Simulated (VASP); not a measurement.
Set up this calculation in VASP 6.6.1, as the native input.

```yaml
Task: single point
Functional: PBEsol
Potentials_or_basis: VASP PAW PBE potentials, release 64 (Al)
Cutoff: 500 eV
k_mesh: 17 × 17 × 9
Occupations: fermi-dirac, width 0.05 eV
Spin: no spin polarisation
Dipole_correction: no
Further_INCAR_settings: ALGO = Normal; EDIFF = 1e-06; NBANDS = 10
```

The structure of Al lies in POSCAR:

```
Al
1.0
    2.7496754636      0.0000000000      0.0000000000
   -1.3748377318      2.3812888036      0.0000000000
    0.0000000000      0.0000000000      4.4834101721
Al
2
Direct
    0.3333333333      0.6666666667      0.2500000000
    0.6666666667      0.3333333333      0.7500000000
```

This isn't the form of Al at room conditions, which is fcc.

These files were run (other wordings do the same):

INCAR

```
SYSTEM = Al
ALGO = Normal ; EDIFF = 1E-6
ENCUT = 500 ; GGA = PS
GGA_COMPAT = .FALSE. ; ISIF = 2
ISMEAR = -1 ; LASPH = .TRUE.
LCHARG = .FALSE. ; LREAL = .FALSE.
LWAVE = .FALSE. ; NBANDS = 10
NELM = 120 ; PREC = Accurate
SIGMA = 0.05
```

KPOINTS

```
k-points
0
G
  17 17 9
  0 0 0
```

Potentials or basis: VASP PAW PBE potentials, release 64 (Al).

Launch:

```bash
$ cat potpaw_PBE.64/Al/POTCAR > POTCAR
$ mpirun -np 1 vasp_std > vasp.out
```

It gave:

The pressure is 10.6 GPa and the band gap on the k mesh is zero (bands 3 and 4 overlap by 6.69 eV).

Caveat: the cell stands under pressure; the PAW data sets were made with another functional, which shifts forces and pressure a little.

Wall time 19 s on 1 thread of Intel(R) Xeon(R) Processor (Emerald Rapids) (shared host), peak memory 0.16 GiB.
